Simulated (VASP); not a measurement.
Set up this calculation in VASP 6.6.1, as the native input.

| Item | Value |
| --- | --- |
| Task | single point |
| Functional | PBE |
| Potentials or basis | VASP PAW PBE potentials, release 64 (Fe) |
| Cutoff | 520 eV |
| k mesh | 9 × 9 × 2 |
| Occupations | gaussian, width 0.1 eV |
| Spin | no spin polarisation |
| Dipole correction | no |
| Further INCAR settings | ALGO = Normal; EDIFF = 1e-06; NBANDS = 24 |

The structure of Fe lies in POSCAR:

```
Fe
1.0
    3.7192409364      0.0000000000      0.0000000000
   -1.8596204682      3.2209571338      0.0000000000
    0.0000000000      0.0000000000      4.2684395811
Fe
4
Direct
    0.0000000000      0.0000000000      0.2500000000
    0.0000000000      0.0000000000      0.7500000000
    0.3333333333      0.6666666667      0.7500000000
    0.6666666667      0.3333333333      0.2500000000
```

These files were run (other wordings do the same):

INCAR

```
PREC     = Accurate       # precision mode
ENCUT    = 520            # plane-wave cutoff, eV
EDIFF    = 1E-6           # SCF threshold, eV
ISMEAR   = 0              # smearing method
SIGMA    = 0.1            # smearing width, eV
LREAL    = False          # projectors in reciprocal space
LASPH    = True           # aspherical terms in the spheres
NELM     = 100            # most SCF steps
ALGO     = Normal         # electronic algorithm
ISIF     = 2              # what is computed and relaxed
LWAVE    = False          # write WAVECAR
LCHARG   = True           # write CHGCAR
GGA      = PE             # functional
LELF     = True           # ELF
LVHAR    = True         
NBANDS   = 24             # bands
```

KPOINTS

```
regular mesh
0
Gamma
  9 9 2
```

Potentials or basis: VASP PAW PBE potentials, release 64 (Fe).

The run is started by

```sh
$ cat potpaw_PBE.64/Fe/POTCAR > POTCAR
$ mpirun -np 1 vasp_std > vasp.out
```

It gave:

The pressure is -1.1 GPa. The band gap on the k mesh is zero (band 16 reaches 5.38 eV, above the bottom of band 17 at 4.69 eV).

Caveat: the k points lie up to 0.74 Å⁻¹ apart; the run has no spin polarisation.

Run time: 15 s on 1 thread of Intel(R) Xeon(R) 6975P-C (Granite Rapids) (shared host), peak memory 0.16 GiB.
